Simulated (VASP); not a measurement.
Runs of VASP 6.6.1 on HoF2. The structure is that of space group P4/mmm (No. 123), or close to it. The cells are those of the table. The cell was generated, and may not be a known phase.

| task | cell | k mesh | gap on the mesh (eV) | pressure (GPa) | relaxed volume (Å³/atom) |
| --- | --- | --- | --- | --- | --- |
| relaxation of cell and atoms | relaxed from a = 3.656, b = 3.656, c = 3.080 Å, 3 atoms | 6 × 6 × 6 | none | 0.0 | 13.84 |
| single point | a = 3.750, b = 3.750, c = 3.003 Å, 3 atoms | 12 × 12 × 16 | none | 0.2 | - |
| relaxation of cell and atoms | relaxed from a = 3.677, b = 3.677, c = 3.068 Å, 3 atoms | 12 × 12 × 16 | none | 0.0 | (a) |
| single point | a = 3.677, b = 3.677, c = 3.068 Å, 3 atoms | 6 × 6 × 6 | none | 0.3 | - |

Alike in all rows: level PBE; potentials or basis VASP PAW PBE potentials, release 64 (Ho_3, F), 4f in core; no spin polarisation; cutoff (eV) 600; smearing gaussian 0.1 eV.

Estimate the missing entries.

(a) 13.90.

Caveats: spin-orbit coupling is left out, which moves the levels of the heavy elements; the 4f electrons are frozen in the core, so they carry no moment and show no levels; an odd number of electrons without spin polarisation forces a metal; a magnetic or distorted state may lie lower; the run has no spin polarisation.

A k mesh can miss the band edges, and the runs leave out spin-orbit coupling on Ho.

A gap of «none» marks levels without a gap at the run's occupations.

Wall time of the runs with 3 atoms in the input: PBE single point (2 runs), 16 to 74 s each; PBE cell relaxation (2 runs), 31 s to 3.3 min each. They ran on one MPI rank of Intel Xeon 6975P-C (Granite Rapids). Launch command: `mpirun -np 1 vasp_std > vasp.out`. This isn't a like-for-like benchmark. The hosts were shared with other jobs.
